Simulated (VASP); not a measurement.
# LiH (Pm-3m) in VASP: settings compared

The runs below take LiH through single point, with PBE, r2SCAN.

All numbers are computed with VASP 6.6.1; they aren't measurements. Logs are shortened: lines on timing, memory, paths and dates and some standing lists are left out, and cuts for length are marked.

## 1. The cell of the first run

Symmetry: Pm-3m, No. 221, cubic system. Conventional cell: a = 2.502 Å, b = 2.502 Å, c = 2.502 Å, α = 90.00°, β = 90.00°, γ = 90.00°. Li (site symmetry m-3m) has 8 H at 2.17 Å and 6 Li at 2.50 Å within 2.9 Å. H (site symmetry m-3m) has 8 Li at 2.17 Å and 6 H at 2.50 Å within 2.9 Å.

## 2. Single point, PBE

Input file INCAR:

```
PREC     = Accurate       # precision mode
ENCUT    = 750            # plane-wave cutoff, eV
EDIFF    = 1E-6           # SCF threshold, eV
ISMEAR   = 0              # smearing method
SIGMA    = 0.01           # smearing width, eV
LREAL    = F              # projectors in reciprocal space
LASPH    = T              # aspherical terms in the spheres
NELM     = 120            # most SCF steps
ALGO     = Normal         # electronic algorithm
ISIF     = 2              # what is computed and relaxed
LWAVE    = F              # write WAVECAR
LCHARG   = F              # write CHGCAR
GGA      = PE             # functional
NBANDS   = 9              # bands
GGA_COMPAT= F
```

Input file KPOINTS:

```
regular mesh
0
Gamma
  4 4 4
```

Input file POSCAR:

```
LiH
1.0
    2.5016587112      0.0000000000      0.0000000000
    0.0000000000      2.5016587112      0.0000000000
    0.0000000000      0.0000000000      2.5016587112
Li H
1 1
Direct
    0.0000000000      0.0000000000      0.0000000000
    0.5000000000      0.5000000000      0.5000000000
```

Potentials or basis: VASP PAW PBE potentials, release 64 (Li_sv, H).

The run is started by

```bash
cat potpaw_PBE.64/Li_sv/POTCAR potpaw_PBE.64/H/POTCAR > POTCAR
mpirun -np 1 vasp_std > vasp.out
```

OUTCAR:

```text
PREC = Accurate
   ENCUT = 750
   EDIFF = 1E-6
   ISMEAR = 0
   LREAL = F
   LASPH = T
   NELM = 120
   ISIF = 2
   GGA = PE

 ion  position               nearest neighbor table
   1  0.000  0.000  0.000-
   2  0.500  0.500  0.500-

  LATTYP: Found a simple cubic cell.
 ALAT       =     2.5016587112

  Lattice vectors:

 A1 = (   2.5016587112,   0.0000000000,   0.0000000000)
 A2 = (   0.0000000000,   2.5016587112,   0.0000000000)
 A3 = (   0.0000000000,   0.0000000000,   2.5016587112)

Analysis of symmetry for initial positions (statically):
=====================================================================
 Subroutine PRICEL returns:
 Original cell was already a primitive cell.

 Routine SETGRP: Setting up the symmetry group for a
 simple cubic supercell.

 Subroutine GETGRP returns: Found 48 space group operations
 (whereof 48 operations were pure point group operations)
 out of a pool of 48 trial point group operations.

The static configuration has the point symmetry O_h .

Analysis of symmetry for dynamics (positions and initial velocities):
=====================================================================
 Subroutine PRICEL returns:
 Original cell was already a primitive cell.

 Routine SETGRP: Setting up the symmetry group for a
 simple cubic supercell.

 Subroutine GETGRP returns: Found 48 space group operations
 (whereof 48 operations were pure point group operations)
 out of a pool of 48 trial point group operations.

The dynamic configuration has the point symmetry O_h .

 Subroutine INISYM returns: Found 48 space group operations
 (whereof 48 operations are pure point group operations),
 and found     1 'primitive' translations

----------------------------------------------------------------------------------------

                                     Primitive cell

  volume of cell :      15.6561

  direct lattice vectors                    reciprocal lattice vectors
     2.501658711  0.000000000  0.000000000     0.399734782  0.000000000  0.000000000
     0.000000000  2.501658711  0.000000000     0.000000000  0.399734782  0.000000000
     0.000000000  0.000000000  2.501658711     0.000000000  0.000000000  0.399734782

  length of vectors
     2.501658711  2.501658711  2.501658711     0.399734782  0.399734782  0.399734782

  position of ions in fractional coordinates (direct lattice)
[... 67 lines left out ...]
   NSW    =      0    number of steps for IOM
   IBRION =     -1    ionic relax: 0-MD 1-quasi-New 2-CG
   NFREE  =      0    steps in history (QN), initial steepest desc. (CG)
   ISIF   =      2    stress and relaxation
   ISYM   =      2    0-nonsym 1-usesym 2-fastsym
   POTIM  = 0.5000    time-step for ionic-motion
   TEBEG  =    0.0;   TEEND  =   0.0 temperature during run
   PSTRESS=    0.0 pullay stress
   NELECT =       4.0000    total number of electrons
   NUPDOWN=      -1.0000    fix difference up-down
   EMIN   =  10.00;   EMAX   =-10.00  energy-range for DOS
   EFERMI =   0.00;   METHOD = LEGACY
   ISMEAR =     0;   SIGMA  =   0.01  broadening in eV -4-tet -1-fermi 0-gaus
   EFERMI_NEDOS =   21; number of points for ismear=-14 and -15
   IALGO  =     38    algorithm
   IMIX   =      4    mixing-type and parameters
     AMIX     =   0.40;   BMIX     =  1.00
     AMIX_MAG =   1.60;   BMIX_MAG =  1.00
  volume/ion in A,a.u.               =       7.83        52.83
  Fermi-wavevector in a.u.,A,eV,Ry     =   1.038804  1.963054 14.682222  1.079113
  Thomas-Fermi vector in A             =   2.173305
   LORBIT       =      0    0 simple, 1 ext, 2 COOP (PROOUT), +10 PAW based schemes
   GGA     = PE    functional components
   LHFCALC =     F    Hartree Fock is set to
   AEXX    =    0.0000 exact exchange contribution
   IVDW    =     0    specifies the selected vdW correction
   LEPSILON=     F    determine dielectric tensor
   LRPA    =     F    only Hartree local field effects (RPA)
 non-spin polarized calculation
 Gauss-broadening in eV      SIGMA  =   0.01
  energy-cutoff  :      750.00
  volume of cell :       15.66
 maximum number of plane-waves:       743
 NGX is ok and might be reduce to    24

 number of electron       4.0000000 magnetization

 Free energy of the ion-electron system (eV)
  ---------------------------------------------------
  ext. energy  EPLUGINS =         0.00000000
  ---------------------------------------------------
  free energy    TOTEN  =        -5.57269623 eV

  energy without entropy =       -5.57269623  energy(sigma->0) =       -5.57269623

 E-fermi :   3.8832     XC(G=0):  -8.6339

 val. band max:        3.6523805259   @ k =   0.5000   0.5000   0.5000
 cond. band min:       4.2916144738   @ k =   0.5000   0.0000   0.0000
 fundamental gap:      0.6392339479
 Fermi energy:         3.8832093147

 k-point     1 :       0.0000    0.0000    0.0000
  band No.  band energies     occupation
      1     -44.6427      2.00000
      2      -5.2393      2.00000
      3      15.5251      0.00000
      4      15.5251      0.00000
      5      15.5251      0.00000
      6      16.1746      0.00000
      7      18.6948      0.00000
      8      18.6948      0.00000
      9      35.2682      0.00000
[... 97 lines left out ...]
 k-point    10 :       0.5000    0.5000    0.5000
  band No.  band energies     occupation
      1     -44.4983      2.00000
      2       3.6524      2.00000
      3       9.9772      0.00000
      4       9.9772      0.00000
      5       9.9772      0.00000
      6      12.3573      0.00000
      7      12.3573      0.00000
      8      12.3573      0.00000
      9      24.9757      0.00000

------------------------ aborting loop because EDIFF is reached ----------------------------------------

  FORCE on cell =-STRESS in cart. coord.  units (eV):
  Direction    XX          YY          ZZ          XY          YZ          ZX
  --------------------------------------------------------------------------------------
  -------------------------------------------------------------------------------------
  Total        0.1212668      0.1212668      0.1212668     -0.0000000     -0.0000000     -0.0000000
  in kB       12.4099033     12.4099033     12.4099033     -0.0000000     -0.0000000     -0.0000000
  external PRESSURE =      12.4099033 kB  Pullay stress =       0.0000000 kB

 VOLUME and BASIS-vectors are now :
 -----------------------------------------------------------------------------
  energy-cutoff  :      750.00
  volume of cell :       15.66
      direct lattice vectors                 reciprocal lattice vectors
     2.501658711  0.000000000  0.000000000     0.399734782  0.000000000  0.000000000
     0.000000000  2.501658711  0.000000000     0.000000000  0.399734782  0.000000000
     0.000000000  0.000000000  2.501658711     0.000000000  0.000000000  0.399734782

 POSITION                                       TOTAL-FORCE (eV/Angst)
 -----------------------------------------------------------------------------------
      0.00000      0.00000      0.00000         0.000000      0.000000      0.000000
      1.25083      1.25083      1.25083         0.000000      0.000000      0.000000
 -----------------------------------------------------------------------------------
    total drift:                                0.000000      0.000000     -0.000000

  FREE ENERGIE OF THE ION-ELECTRON SYSTEM (eV)
  ---------------------------------------------------
  free  energy   TOTEN  =        -5.5726962322 eV

  energy  without entropy=       -5.5726962322  energy(sigma->0) =       -5.57269623
```

stdout:

```text
POSCAR found type information on POSCAR LiH
 POSCAR found :  2 types and       2 ions
 scaLAPACK will be used
 LDA part: xc-table for (Slater+PW92), standard interpolation
 POSCAR, INCAR and KPOINTS ok, starting setup
 FFT: planning ... GRIDC
 FFT: planning ... GRID_SOFT
 FFT: planning ... GRID
 WAVECAR not read
 entering main loop
```

Wall time 4.3 s (1 thread of Intel Xeon 8259CL, shared host); peak memory 0.13 GiB.

What came out:

| Item | Value |
| --- | --- |
| Free energy | -5.5727 eV |
| Pressure | 1.2 GPa |
| Band gap on the k mesh | 0.64 eV (least direct gap 4.15 eV) |

Levels at points of the mesh, in eV from the valence-band top:
| k point | band 1 | band 2 | band 3 | band 4 | band 5 | band 6 | band 7 |
| --- | --- | --- | --- | --- | --- | --- | --- |
| (0.00, 0.00, 0.00) | -48.30 | -8.89 | 11.87 | 11.87 | 11.87 | 12.52 | 15.04 |
| (0.50, 0.00, 0.00) | -48.24 | -6.63 | 0.64 | 11.39 | 16.15 | 16.15 | 19.76 |
| (0.50, 0.50, 0.00) | -48.19 | -2.69 | 1.46 | 1.46 | 9.01 | 19.35 | 20.79 |
| (0.50, 0.50, 0.50) | -48.15 | 0.00 | 6.32 | 6.32 | 6.32 | 8.70 | 8.70 |

Caveat: the k points lie up to 0.63 Å⁻¹ apart; the structure was generated, so it needn't be the stable form of LiH.

## 3. Single point, r2SCAN

POSCAR is that of step 2.

Input file INCAR.step1:

```
PREC = Accurate
ENCUT = 830
ISMEAR = 0
SIGMA = 0.01
LREAL = False
LASPH = True
NELM = 120
NBANDS = 9
GGA = PE
ALGO = Normal
EDIFF = 1E-5
LWAVE = True
LCHARG = False
GGA_COMPAT = False
```

Input file INCAR.step2:

```
PREC = Accurate
ENCUT = 830
EDIFF = 1E-6
ISMEAR = 0
SIGMA = 0.01
LREAL = False
LASPH = True
NELM = 120
ALGO = Normal
ISIF = 2
LWAVE = False
LCHARG = True
METAGGA = R2SCAN
LMIXTAU = True
LELF = True
LVHAR = True
NBANDS = 9
ISTART = 1
GGA_COMPAT = False
```

Input file KPOINTS:

```
Automatic mesh
0
Gamma
  2 2 2
```

Potentials or basis: VASP PAW PBE potentials, release 64 (Li_sv, H).

The run is started by

```bash
cat potpaw_PBE.64/Li_sv/POTCAR potpaw_PBE.64/H/POTCAR > POTCAR
cp INCAR.step1 INCAR
mpirun -np 1 vasp_std > vasp.out
cp INCAR.step2 INCAR
mpirun -np 1 vasp_std > vasp.out
```

OUTCAR:

```text
PREC = Accurate
   ENCUT = 830
   EDIFF = 1E-6
   ISMEAR = 0
   LREAL = False
   LASPH = True
   NELM = 120
   ISIF = 2
   METAGGA = R2SCAN
   ISTART = 1

 ion  position               nearest neighbor table
   1  0.000  0.000  0.000-
   2  0.500  0.500  0.500-

  LATTYP: Found a simple cubic cell.
 ALAT       =     2.5016587112

  Lattice vectors:

[... 209 lines left out ...]
      7      12.9797      0.00000
      8      12.9797      0.00000
      9      27.3202      0.00000

------------------------ aborting loop because EDIFF is reached ----------------------------------------

  FORCE on cell =-STRESS in cart. coord.  units (eV):
  Direction    XX          YY          ZZ          XY          YZ          ZX
  --------------------------------------------------------------------------------------
  -------------------------------------------------------------------------------------
  Total        1.3229377      1.3229377      1.3229377      0.0000000      0.0000000      0.0000000
  in kB      135.3835137    135.3835137    135.3835137      0.0000000      0.0000000      0.0000000
  external PRESSURE =     135.3835137 kB  Pullay stress =       0.0000000 kB

 VOLUME and BASIS-vectors are now :
 -----------------------------------------------------------------------------
  energy-cutoff  :      830.00
  volume of cell :       15.66
      direct lattice vectors                 reciprocal lattice vectors
     2.501658711  0.000000000  0.000000000     0.399734782  0.000000000  0.000000000
     0.000000000  2.501658711  0.000000000     0.000000000  0.399734782  0.000000000
     0.000000000  0.000000000  2.501658711     0.000000000  0.000000000  0.399734782

 POSITION                                       TOTAL-FORCE (eV/Angst)
 -----------------------------------------------------------------------------------
      0.00000      0.00000      0.00000         0.000000      0.000000      0.000000
      1.25083      1.25083      1.25083         0.000000      0.000000      0.000000
 -----------------------------------------------------------------------------------
    total drift:                                0.000000      0.000000     -0.000000

  FREE ENERGIE OF THE ION-ELECTRON SYSTEM (eV)
  ---------------------------------------------------
  free  energy   TOTEN  =        -4.9548304830 eV

  energy  without entropy=       -4.9548304830  energy(sigma->0) =       -4.95483048
```

OUTCAR.step1:

```text
PREC = Accurate
   ENCUT = 830
   ISMEAR = 0
   LREAL = False
   LASPH = True
[... 247 lines left out ...]
      0.00000      0.00000      0.00000         0.000000      0.000000      0.000000
      1.25083      1.25083      1.25083         0.000000      0.000000      0.000000
 -----------------------------------------------------------------------------------
    total drift:                                0.000000      0.000000     -0.000000

  FREE ENERGIE OF THE ION-ELECTRON SYSTEM (eV)
  ---------------------------------------------------
  free  energy   TOTEN  =        -4.2084193842 eV

  energy  without entropy=       -4.2084193842  energy(sigma->0) =       -4.20841938
```

OSZICAR.step1:

```text
N       E                     dE             d eps       ncg     rms          rms(c)
DAV:   1    -0.721637167960E+00   -0.72164E+00   -0.19118E+03    72   0.514E+02
DAV:   2    -0.473201233910E+01   -0.40104E+01   -0.33124E+01    84   0.553E+01
DAV:   3    -0.480379024480E+01   -0.71778E-01   -0.71739E-01   100   0.657E+00
DAV:   4    -0.480383848119E+01   -0.48236E-04   -0.48236E-04    92   0.190E-01
DAV:   5    -0.480383868531E+01   -0.20411E-06   -0.20408E-06    85   0.106E-02    0.422E+00
DAV:   6    -0.438441238695E+01    0.41943E+00   -0.24993E-01    85   0.177E+00    0.226E+00
DAV:   7    -0.420485681183E+01    0.17956E+00   -0.45115E-01    81   0.263E+00    0.352E-01
DAV:   8    -0.420854570959E+01   -0.36889E-02   -0.64957E-03    83   0.612E-01    0.710E-02
DAV:   9    -0.420841749340E+01    0.12822E-03   -0.31956E-04   110   0.798E-02    0.767E-03
DAV:  10    -0.420841938420E+01   -0.18908E-05   -0.10176E-05    74   0.223E-02
   1 F= -.42084194E+01 E0= -.42084194E+01  d E =-.231564E-11
```

Run time: 16 s. Hardware: 1 thread of Intel Xeon 8259CL, shared host; peak memory 0.13 GiB.

What came out:

```
Free energy            : -4.9548 eV
Pressure               : 13.5 GPa
Band gap on the k mesh : 0.91 eV (least direct gap 4.45 eV)
```

Caveat: the k points lie up to 1.26 Å⁻¹ apart, too coarse for converged energies, forces and pressures; the structure was generated, so it needn't be the stable form of LiH; the PAW data sets were made with another functional, which shifts forces and pressure a little.

## 4. Single point, r2SCAN

POSCAR is that of step 3.

Input file INCAR.step1:

```
SYSTEM = LiH
PREC     = Accurate       ! precision mode
ENCUT    = 830            ! plane-wave cutoff, eV
ISMEAR   = 0              ! smearing method
SIGMA    = 0.01           ! smearing width, eV
LREAL    = .False.        ! projectors in reciprocal space
LASPH    = .True.         ! aspherical terms in the spheres
NELM     = 120            ! most SCF steps
NBANDS   = 9              ! bands
GGA      = PE             ! functional
ALGO     = Normal         ! electronic algorithm
EDIFF    = 1E-5           ! SCF threshold, eV
LWAVE    = .True.         ! write WAVECAR
LCHARG   = .False.        ! write CHGCAR
GGA_COMPAT= .False.
```

Input file INCAR.step2:

```
SYSTEM = LiH
PREC     = Accurate       ! precision mode
ENCUT    = 830            ! plane-wave cutoff, eV
EDIFF    = 1E-6           ! SCF threshold, eV
ISMEAR   = 0              ! smearing method
SIGMA    = 0.01           ! smearing width, eV
LREAL    = .False.        ! projectors in reciprocal space
LASPH    = .True.         ! aspherical terms in the spheres
NELM     = 120            ! most SCF steps
ALGO     = Normal         ! electronic algorithm
ISIF     = 2              ! what is computed and relaxed
LWAVE    = .False.        ! write WAVECAR
LCHARG   = .False.        ! write CHGCAR
METAGGA  = R2SCAN         ! meta-GGA
LMIXTAU  = .True.       
NBANDS   = 9              ! bands
ISTART   = 1            
GGA_COMPAT= .False.
```

Input file KPOINTS:

```
Automatic mesh
0
Gamma
  3 3 3
  0 0 0
```

The run is started by

```bash
cat potpaw_PBE.64/Li_sv/POTCAR potpaw_PBE.64/H/POTCAR > POTCAR
cp INCAR.step1 INCAR
mpirun -np 1 vasp_std > vasp.out
cp INCAR.step2 INCAR
mpirun -np 1 vasp_std > vasp.out
```

It took 20 s on 1 thread of Intel Xeon 8259CL, shared host; peak memory 0.13 GiB.

It converged, with:

```yaml
Free_energy: -6.5884 eV
Pressure: -2.5 GPa
Band_gap_on_the_k_mesh: 6.83 eV (least direct gap 9.10 eV)
```

Levels at points of the mesh, in eV from the valence-band top:
```
           k point  band 1  band 2  band 3  band 4  band 5  band 6
(0.00, 0.00, 0.00)  -45.96   -5.59   16.73   16.73   16.73   17.61
```

Caveat: the k points lie up to 0.84 Å⁻¹ apart; the structure was generated, so it needn't be the stable form of LiH; the PAW data sets were made with another functional, which shifts forces and pressure a little; an odd mesh through Γ misses points on the zone boundary, where band edges can lie.

## 5. Summary

| level | k mesh | cutoff (eV) | gap on the mesh (eV) | pressure (GPa) |
| --- | --- | --- | --- | --- |
| PBE | 4 × 4 × 4 | 750 | 0.64 | 1.2 |
| r2SCAN | 2 × 2 × 2 | 830 | 0.91 | 13.5 |
| r2SCAN | 3 × 3 × 3 | 830 | 6.83 | -2.5 |

Alike in all rows: task single point; potentials or basis VASP PAW PBE potentials, release 64 (Li_sv, H); no spin polarisation; cell as given; smearing gaussian 0.01 eV.

Caveats: all runs use coarse meshes; the structure was generated, so it needn't be the stable form of LiH; the PAW data sets were made with another functional, which shifts forces and pressure a little (at least some runs); an odd mesh through Γ misses points on the zone boundary, where band edges can lie (at least some runs).

Total energies depend on the potentials used, so only differences within one code and one set of settings carry meaning.
